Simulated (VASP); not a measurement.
# Al2Pt (P3m1) in VASP: notebook

Al2Pt is run at these levels: PBE; tasks: relaxation of cell and atoms.

Everything below comes from runs of VASP 6.6.1. Logs are shortened: lines on timing, memory, paths and dates and some standing lists are left out, and cuts for length are marked.

## (1) The cell of the first run

It takes space group P3m1 (No. 156, trigonal). Conventional cell: a = 3.547 Å, b = 3.547 Å, c = 5.157 Å, α = 90.00°, β = 90.00°, γ = 120.00°. Al (site symmetry 3m) has 2 Pt at 2.24 to 2.92 Å and 3 Al at 3.09 Å within 3.1 Å. Within 2.8 Å of Al (site symmetry 3m) lie 3 Pt at 2.13 Å. Pt (site symmetry 3m) has 4 Al at 2.13 to 2.24 Å within 2.8 Å.

The cell was generated, and may not be a known phase.

## (2) Relaxation of cell and atoms, PBE

INCAR

```
ALGO = Normal
EDIFF = 1E-7
EDIFFG = -0.08
ENCUT = 500
GGA = PE
GGA_COMPAT = False
IBRION = 2
ISIF = 3
ISMEAR = 0
LASPH = True
LCHARG = False
LREAL = False
LWAVE = False
NELM = 120
NELMIN = 4
NSW = 36
PREC = Accurate
SIGMA = 0.2
```

KPOINTS

```
k-points
0
Gamma
  6 6 4
```

POSCAR

```
Al2Pt
1.0
    3.5469237100      0.0000000000      0.0000000000
   -1.7734618600      3.0717260400      0.0000000000
    0.0000000000      0.0000000000      5.1567341300
Al Pt
2 1
Direct
    0.0000000000      0.0000000000      0.6914602700
    0.3333333300      0.6666666700      0.1404856300
    0.0000000000      0.0000000000      0.2569317600
```

Potentials or basis: VASP PAW PBE potentials, release 64 (Al, Pt).

Command:

```
$ cat potpaw_PBE.64/Al/POTCAR potpaw_PBE.64/Pt/POTCAR > POTCAR
$ mpirun -np 1 vasp_std > vasp.out
```

OUTCAR:

```text
EDIFF = 1E-7
   EDIFFG = -0.08
   ENCUT = 500
   GGA = PE
   IBRION = 2
   ISIF = 3
   ISMEAR = 0
   LASPH = True
   LREAL = False
   NELM = 120
   NELMIN = 4
   NSW = 36
   PREC = Accurate

 ion  position               nearest neighbor table
   1  0.000  0.000  0.691-   3 2.24   3 2.92   2 3.09   2 3.09   2 3.09
   2  0.333  0.667  0.140-   3 2.13   3 2.13   3 2.13   1 3.09   1 3.09   1 3.09
   3  0.000  0.000  0.257-   2 2.13   2 2.13   2 2.13   1 2.24   1 2.92

  LATTYP: Found a hexagonal cell.
 ALAT       =     3.5469237100
 C/A-ratio  =     1.4538610220

  Lattice vectors:

 A1 = (   3.5469237100,   0.0000000000,   0.0000000000)
 A2 = (  -1.7734618600,   3.0717260400,   0.0000000000)
 A3 = (   0.0000000000,   0.0000000000,   5.1567341300)

Analysis of symmetry for initial positions (statically):
=====================================================================
 Subroutine PRICEL returns:
 Original cell was already a primitive cell.

 Routine SETGRP: Setting up the symmetry group for a
 hexagonal supercell.

 Subroutine GETGRP returns: Found  6 space group operations
 (whereof  6 operations were pure point group operations)
 out of a pool of 24 trial point group operations.

The static configuration has the point symmetry C_3v.

Analysis of symmetry for dynamics (positions and initial velocities):
=====================================================================
 Subroutine PRICEL returns:
 Original cell was already a primitive cell.

 Routine SETGRP: Setting up the symmetry group for a
 hexagonal supercell.

 Subroutine GETGRP returns: Found  6 space group operations
 (whereof  6 operations were pure point group operations)
 out of a pool of 24 trial point group operations.

The dynamic configuration has the point symmetry C_3v.

 Subroutine INISYM returns: Found  6 space group operations
 (whereof  6 operations are pure point group operations),
 and found     1 'primitive' translations

----------------------------------------------------------------------------------------

                                     Primitive cell

  volume of cell :      56.1835

  direct lattice vectors                    reciprocal lattice vectors
     3.546923710  0.000000000  0.000000000     0.281934454  0.162774933  0.000000000
    -1.773461860  3.071726040  0.000000000     0.000000000  0.325549866  0.000000000
     0.000000000  0.000000000  5.156734130     0.000000000  0.000000000  0.193921186

  length of vectors
     3.546923710  3.546923714  5.156734130     0.325549866  0.325549866  0.193921186

  position of ions in fractional coordinates (direct lattice)
     0.000000000  0.000000000  0.691460270
     0.333333330  0.666666670  0.140485630
     0.000000000  0.000000000  0.256931760

  ion indices of the primitive-cell ions
   primitive index   ion index
                 1           1
                 2           2
                 3           3

----------------------------------------------------------------------------------------

 KPOINTS: k-points

Automatic generation of k-mesh.
 Grid dimensions read from file:
 generate k-points for:    6    6    4

 Generating k-lattice:

  Cartesian coordinates                     Fractional coordinates (reciprocal lattice)
     0.046989076  0.027129156  0.000000000     0.166666667  0.000000000  0.000000000
     0.000000000  0.054258311  0.000000000     0.000000000  0.166666667  0.000000000
     0.000000000  0.000000000  0.048480297     0.000000000  0.000000000  0.250000000

  Length of vectors
     0.054258311  0.054258311  0.048480297

  Shift w.r.t. Gamma in fractional coordinates (k-lattice)
     0.000000000  0.000000000  0.000000000

 Subroutine IBZKPT returns following result:
 ===========================================

 Found     24 irreducible k-points:

 Following reciprocal coordinates:
            Coordinates               Weight
  0.000000  0.000000  0.000000      1.000000
  0.166667  0.000000  0.000000      6.000000
  0.333333  0.000000  0.000000      6.000000
  0.500000  0.000000  0.000000      3.000000
  0.166667  0.166667  0.000000      6.000000
  0.333333  0.166667  0.000000     12.000000
[... 16 lines left out ...]
  0.333333  0.166667  0.500000     12.000000
  0.333333  0.333333  0.500000      2.000000
   k-points           NKPTS =     24   k-points in BZ     NKDIM =     24   number of bands    NBANDS=     12
   number of dos      NEDOS =    301   number of ions     NIONS =      3
   total plane-waves  NPLWV =  31360
   dimension x,y,z NGX =    28 NGY =   28 NGZ =   40
   dimension x,y,z NGXF=    56 NGYF=   56 NGZF=   80
   ions per type =               2   1
   NGX,Y,Z   is equivalent  to a cutoff of  13.12, 13.12, 12.90 a.u.
   NGXF,Y,Z  is equivalent  to a cutoff of  26.25, 26.25, 25.79 a.u.
 SYSTEM =  unknown system
   PREC   = accura    normal or accurate (medium, high low for compatibility)
   ISTART =      0    job   : 0-new  1-cont  2-samecut
   ICHARG =      2    charge: 1-file 2-atom 10-const
   ISPIN  =      1    spin polarized calculation?
   LNONCOLLINEAR =      F non collinear calculations
   LSORBIT =      F    spin-orbit coupling
   LASPH  =      T    aspherical Exc in radial PAW
   ENCUT  =  500.0 eV  36.75 Ry    6.06 a.u.   6.47  6.47  9.40*2*pi/ulx,y,z
   NELM   =    120;   NELMIN=  4; NELMDL= -5     # of ELM steps
   EDIFF  = 0.1E-06   stopping-criterion for ELM
   LREAL  =      F    real-space projection
   EDIFFG = -.8E-01   stopping-criterion for IOM
   NSW    =     36    number of steps for IOM
   IBRION =      2    ionic relax: 0-MD 1-quasi-New 2-CG
   NFREE  =      1    steps in history (QN), initial steepest desc. (CG)
   ISIF   =      3    stress and relaxation
   ISYM   =      2    0-nonsym 1-usesym 2-fastsym
   POTIM  = 0.5000    time-step for ionic-motion
   TEBEG  =    0.0;   TEEND  =   0.0 temperature during run
   PSTRESS=    0.0 pullay stress
   NELECT =      16.0000    total number of electrons
   NUPDOWN=      -1.0000    fix difference up-down
   EMIN   =  10.00;   EMAX   =-10.00  energy-range for DOS
   EFERMI =   0.00;   METHOD = LEGACY
   ISMEAR =     0;   SIGMA  =   0.20  broadening in eV -4-tet -1-fermi 0-gaus
   EFERMI_NEDOS =   21; number of points for ismear=-14 and -15
   IALGO  =     38    algorithm
   IMIX   =      4    mixing-type and parameters
     AMIX     =   0.40;   BMIX     =  1.00
     AMIX_MAG =   1.60;   BMIX_MAG =  1.00
  volume/ion in A,a.u.               =      18.73       126.38
  Fermi-wavevector in a.u.,A,eV,Ry     =   1.077073  2.035373 15.783931  1.160086
  Thomas-Fermi vector in A             =   2.212975
   LORBIT       =      0    0 simple, 1 ext, 2 COOP (PROOUT), +10 PAW based schemes
   GGA     = PE    functional components
   LHFCALC =     F    Hartree Fock is set to
   AEXX    =    0.0000 exact exchange contribution
   IVDW    =     0    specifies the selected vdW correction
   LEPSILON=     F    determine dielectric tensor
   LRPA    =     F    only Hartree local field effects (RPA)
 conjugate gradient relaxation of ions
 non-spin polarized calculation
 Gauss-broadening in eV      SIGMA  =   0.20
  energy-cutoff  :      500.00
  volume of cell :       56.18
 maximum number of plane-waves:      1459
 NGX is ok and might be reduce to    28

--------------------------------------- Ionic step        1  -------------------------------------------

 number of electron      16.0000002 magnetization

 Free energy of the ion-electron system (eV)
  ---------------------------------------------------
  ext. energy  EPLUGINS =         0.00000000
  ---------------------------------------------------
  free energy    TOTEN  =       -12.26333536 eV

  energy without entropy =      -12.24164143  energy(sigma->0) =      -12.25248839

 E-fermi :   7.3163     XC(G=0): -10.2339

 val. band max:        7.2958466027   @ k =   0.3333   0.0000   0.5000
 cond. band min:       7.3219557664   @ k =   0.3333   0.1667   0.0000
 fundamental gap:      0.0261091637
 Fermi energy:         7.3163259034

 k-point     1 :       0.0000    0.0000    0.0000
  band No.  band energies     occupation
      1      -2.7824      2.00000
      2       0.4963      2.00000
      3       1.7955      2.00000
      4       1.7955      2.00000
      5       3.1394      2.00000
      6       3.1394      2.00000
      7       3.8313      2.00000
      8       5.6324      2.00000
      9      12.2357      0.00000
     10      12.2357      0.00000
     11      15.2188      0.00000
     12      15.4122      0.00000
[... 447 lines left out ...]
  FREE ENERGIE OF THE ION-ELECTRON SYSTEM (eV)
  ---------------------------------------------------
  free  energy   TOTEN  =       -13.8533122847 eV

  energy  without entropy=      -13.8150665346  energy(sigma->0) =      -13.83418941

 E-fermi :   4.5540     XC(G=0):  -8.9515

 val. band max:        4.4139591380   @ k =   0.1667   0.1667   0.5000
 cond. band min:       4.6605317687   @ k =   0.5000   0.0000   0.0000
 fundamental gap:      0.2465726308
 Fermi energy:         4.5540290672

 k-point     1 :       0.0000    0.0000    0.0000
  band No.  band energies     occupation
      1      -4.0047      2.00000
      2      -1.1809      2.00000
      3       0.3689      2.00000
      4       0.3689      2.00000
      5       0.9123      2.00000
      6       0.9123      2.00000
      7       3.1184      2.00000
      8       5.2396      0.00000
      9       6.4629      0.00000
     10       6.4629      0.00000
     11       8.5889      0.00000
     12      10.4142      0.00000
[... 331 lines left out ...]
 k-point    24 :       0.3333    0.3333    0.5000
  band No.  band energies     occupation
      1      -0.7811      2.00000
      2      -0.6191      2.00000
      3      -0.0276      2.00000
      4       0.2622      2.00000
      5       0.5224      2.00000
      6       0.6496      2.00000
      7       0.9173      2.00000
      8       3.1728      2.00000
      9       3.5863      2.00000
     10       4.7760      0.11658
     11       5.9642      0.00000
     12      11.3013      0.00000

[... ionic steps 4 to 28 ...]

--------------------------------------- Ionic step       29  -------------------------------------------

 number of electron      16.0000000 magnetization

------------------------ aborting loop because EDIFF is reached ----------------------------------------

  FORCE on cell =-STRESS in cart. coord.  units (eV):
  Direction    XX          YY          ZZ          XY          YZ          ZX
  --------------------------------------------------------------------------------------
  -------------------------------------------------------------------------------------
  Total       -0.1737737     -0.1737737     -0.2293900      0.0000000      0.0000000     -0.0000000
  in kB       -3.8168782     -3.8168783     -5.0384708      0.0000000      0.0000000     -0.0000000
  external PRESSURE =      -4.2240758 kB  Pullay stress =       0.0000000 kB
[... 59 lines left out ...]
  energy  without entropy=      -14.4649248675  energy(sigma->0) =      -14.47493613

--------------------------------------- Ionic step       31  -------------------------------------------

 number of electron      16.0000000 magnetization

 Free energy of the ion-electron system (eV)
  ---------------------------------------------------
  ext. energy  EPLUGINS =         0.00000000
  ---------------------------------------------------
  free energy    TOTEN  =       -14.48554049 eV

  energy without entropy =      -14.46585044  energy(sigma->0) =      -14.47569546

 E-fermi :   4.8390     XC(G=0):  -9.0796

 val. band max:        4.7522757206   @ k =   0.1667   0.1667   0.5000
 cond. band min:       4.9641573106   @ k =   0.5000   0.0000   0.5000
 fundamental gap:      0.2118815900
 Fermi energy:         4.8389644323

 k-point     1 :       0.0000    0.0000    0.0000
  band No.  band energies     occupation
      1      -3.8778      2.00000
      2      -1.0106      2.00000
      3       0.4782      2.00000
      4       0.4782      2.00000
      5       1.1280      2.00000
      6       1.1280      2.00000
      7       3.1927      2.00000
      8       5.3262      0.00057
      9       6.9270      0.00000
     10       6.9270      0.00000
     11       9.2274      0.00000
     12      10.9288      0.00000
[... 373 lines left out ...]
  FREE ENERGIE OF THE ION-ELECTRON SYSTEM (eV)
  ---------------------------------------------------
  free  energy   TOTEN  =       -14.4855404857 eV

  energy  without entropy=      -14.4658504409  energy(sigma->0) =      -14.47569546

 reached required accuracy - stopping structural energy minimisation
```

Run time: 5.3 min. Hardware: 1 thread of Intel Xeon 8259CL, shared host; peak memory 0.19 GiB.

Results:

* Free energy: -14.4855 eV
* Relaxed volume: 24.19 Å³/atom
* Relaxed cell: a = 4.197 Å, b = 4.197 Å, c = 4.758 Å, α = 90.00°, β = 90.00°, γ = 120.00°
* Space group after relaxing (to 0.1 Å): P3m1 (No. 156)
* Energy gained by relaxing: 740.7 meV/atom
* Ionic steps: 31
* Pressure after relaxing: -0.1 GPa
* Largest force after relaxing: 0.078 eV/Å
* Band gap on the k mesh: zero (bands 8 and 9 overlap by 5.71 eV)

Forces in eV/Å, atoms in the order of the input:
```
Al   0.000  0.000 -0.009
Al   0.000  0.000  0.078
Pt   0.000  0.000 -0.069
```

Stress tensor (GPa, compression positive):
```
 0.01  0.00  0.00
 0.00  0.01  0.00
 0.00  0.00 -0.20
```

Step by step:
```tsv
step	energy change (eV)	largest force (eV/Å)	pressure (GPa)	volume (Å³)
1	0.0000	4.0781	30.98	56.18
2	-0.6942	0.8794	-11.44	90.76
3	-1.5900	0.9386	-2.85	72.10
4	-1.5914	0.9748	-2.42	71.67
5	-1.5916	1.0034	-2.08	71.34
6	-1.7944	1.2653	-0.97	69.34
7	-1.5881	0.7917	12.44	62.84
8	-1.9029	1.5953	1.50	67.48
9	-1.9247	1.7011	4.82	65.58
10	-1.9338	1.6863	3.66	66.17
11	-1.9990	0.8637	3.38	66.50
12	-2.0042	0.5013	3.44	66.63
13	-2.0349	0.4081	1.58	67.85
14	-2.0452	0.3536	-0.32	69.27
15	-2.0454	0.3565	-0.16	69.14
16	-2.0496	0.3487	-0.08	69.18
17	-2.0608	0.3307	0.15	69.30
18	-2.0757	0.5988	0.65	69.54
19	-2.0716	1.4472	1.75	70.00
20	-2.0800	0.8993	1.05	69.71
21	-2.0825	0.9028	1.03	69.79
22	-2.0902	0.9142	0.97	70.00
23	-2.1050	0.9390	0.85	70.43
24	-2.1309	0.9975	0.59	71.29
25	-2.1513	1.1578	0.04	73.01
26	-2.1722	0.8729	-0.49	73.54
27	-2.1926	0.2542	-1.59	74.77
28	-2.2084	0.1624	-1.21	74.12
29	-2.2214	0.0845	-0.42	72.94
30	-2.2216	0.0957	-0.30	72.78
31	-2.2222	0.0781	-0.06	72.58
```

Final structure:
```xyz
3
Lattice="4.1969 0.0000 0.0000 -2.0985 3.6346 0.0000 0.0000 0.0000 4.7580" Properties=species:S:1:pos:R:3 pbc="T T T"
Al    4.1969    0.0000    3.3355
Al    0.0000    2.4231    0.8873
Pt    4.1969    0.0000    0.9582
```

Caveat: the volume moved by over 15 % at a fixed basis, so the end points are rough; spin-orbit coupling is left out, which moves the levels of the heavy elements; the relaxation stopped at a loose force limit of 0.08 eV/Å, so its end isn't a converged minimum.

## (3) Relaxation of cell and atoms, PBE

This run uses another cell than the first one, of 16.75 Å³/atom.

INCAR

```
PREC = Accurate ; ENCUT = 500
EDIFF = 1E-7 ; ISMEAR = 0
SIGMA = 0.2 ; LREAL = False
LASPH = True ; NELM = 120
ALGO = Normal ; ISIF = 3
LWAVE = False ; LCHARG = False
GGA = PE ; IBRION = 2
NSW = 36 ; EDIFFG = -0.08
GGA_COMPAT = False ; NELMIN = 4
```

KPOINTS

```
regular mesh
0
Gamma
  5 5 8
```

POSCAR

```
Al2Pt
1.0
    4.8231581200      0.0000000000      0.0000000000
   -2.4115790600      4.1769774600      0.0000000000
    0.0000000000      0.0000000000      2.4947019300
Al Pt
2 1
Direct
    0.0000000000      0.0000000000      0.5251630800
    0.3333333300      0.6666666700      0.2552506300
    0.6666666700      0.3333333300      0.2077537600
```

Potentials or basis: VASP PAW PBE potentials, release 64 (Al, Pt).

Command:

```
$ cat potpaw_PBE.64/Al/POTCAR potpaw_PBE.64/Pt/POTCAR > POTCAR
$ mpirun -np 1 vasp_std > vasp.out
```

It took 1.7 min on 1 thread of Intel Xeon 8259CL, shared host; peak memory 0.18 GiB.

It converged, with:

| Item | Value |
| --- | --- |
| Free energy | -14.9664 eV |
| Relaxed volume | 15.66 Å³/atom |
| Relaxed cell | a = 4.360 Å, b = 4.360 Å, c = 2.853 Å, α = 90.00°, β = 90.00°, γ = 120.00° |
| Space group after relaxing (to 0.1 Å) | P3m1 (No. 156) |
| Energy gained by relaxing | 381.2 meV/atom |
| Ionic steps | 13 |
| Pressure after relaxing | 0.0 GPa |
| Largest force after relaxing | 0.074 eV/Å |
| Band gap on the k mesh | zero (bands 8 and 9 overlap by 2.85 eV) |

Forces in eV/Å, atoms in the order of the input:
```
Al   0.000  0.000  0.037
Al   0.000  0.000  0.037
Pt   0.000  0.000 -0.074
```

Stress tensor (GPa, compression positive):
```
 0.25  0.00  0.00
 0.00  0.25  0.00
 0.00  0.00 -0.39
```

The path:
| step | energy change (eV) | largest force (eV/Å) | pressure (GPa) | volume (Å³) |
| --- | --- | --- | --- | --- |
| 1 | 0.0000 | 0.3914 | 3.44 | 50.26 |
| 2 | -0.8388 | 0.5315 | -6.91 | 51.96 |
| 3 | -0.8337 | 0.5103 | -7.08 | 51.86 |
| 4 | -0.9011 | 0.7566 | 5.78 | 46.70 |
| 5 | -0.9296 | 0.6310 | 0.55 | 48.38 |
| 6 | -0.9640 | 0.5981 | 0.57 | 48.17 |
| 7 | -1.0546 | 0.4839 | 0.73 | 47.52 |
| 8 | -1.1346 | 0.0957 | 2.07 | 46.23 |
| 9 | -1.0827 | 0.1671 | -6.30 | 49.53 |
| 10 | -1.1393 | 0.0903 | -0.07 | 46.95 |
| 11 | -1.1393 | 0.0904 | -0.02 | 46.93 |
| 12 | -1.1408 | 0.0868 | -0.02 | 46.94 |
| 13 | -1.1435 | 0.0740 | 0.04 | 46.98 |

Final structure:
```
Al Pt
1.0
     4.36025    0.00000    0.00000
    -2.18012    3.77608    0.00000
     0.00000    0.00000    2.85339
Al Pt
2 1
Direct
  0.00000 0.00000 0.64023
  0.33333 0.66667 0.14143
  0.66667 0.33333 0.20651
```

Levels at points of the mesh, in eV from the Fermi level:
| k point | band 6 | band 7 | band 8 | band 9 | band 10 | band 11 |
| --- | --- | --- | --- | --- | --- | --- |
| (0.00, 0.00, 0.00) | -2.66 | -0.87 | -0.17 | -0.17 | 2.00 | 2.00 |
| (0.00, 0.00, 0.50) | -4.73 | -0.20 | 2.34 | 2.34 | 3.17 | 3.48 |

Caveat: spin-orbit coupling is left out, which moves the levels of the heavy elements; the relaxation stopped at a loose force limit of 0.08 eV/Å, so its end isn't a converged minimum.

The gap in the log of VASP goes by the Fermi energy; the results here count the filled bands.